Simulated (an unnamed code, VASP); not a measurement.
**C in VASP and in the unnamed code**

```
CELL_PARAMETERS angstrom
1.67040 -2.85546 0.00000
1.67040 2.85546 0.00000
0.00000 0.00000 1.28638
ATOMIC_POSITIONS crystal
C 0.00000 0.00000 0.00000
```

Alike in both runs: task relaxation of cell and atoms; functional PBE; k mesh 20 × 20 × 42; occupations gaussian, width 0.1 eV; no spin polarisation.

```csv
,VASP,unnamed code
version,VASP 6.6.1,unnamed code
potentials or method,"VASP PAW PBE potentials, release 64 (C), cutoff 600 eV","scalar-relativistic, plane waves, PAW"
valence electrons in the cell,4,4
```

```csv
,VASP,unnamed code,unnamed code less VASP
"gap on the k mesh at the Fermi level, each at its own relaxed structure (eV)",none,none,-
relaxed volume (Å³/atom),17.50,21.42,+3.924
relaxed cell length with the largest relative difference (Å),3.966,4.385,+0.4192
```

A gap of «none» marks a metal or a gap that the smearing closes. One of these differences is far larger than is usual between the two programs; its cause wasn't traced.

Noted on VASP's run: the volume moved by over 15 %.

Time and hardware:

- unnamed code: 7.9 min of wall time on 1 thread of an Intel Xeon at 2.7 GHz, started by `dft run input.yaml --threads 1 --pin off --max-ram 2560MiB --backend cpu --events-out ev --progress --plain --runs-dir out`.

Each time is that of a single run on a host shared with other jobs, which can slow it. The unnamed code's time covers its whole relaxation, of 26 steps. The unnamed code was a development build.
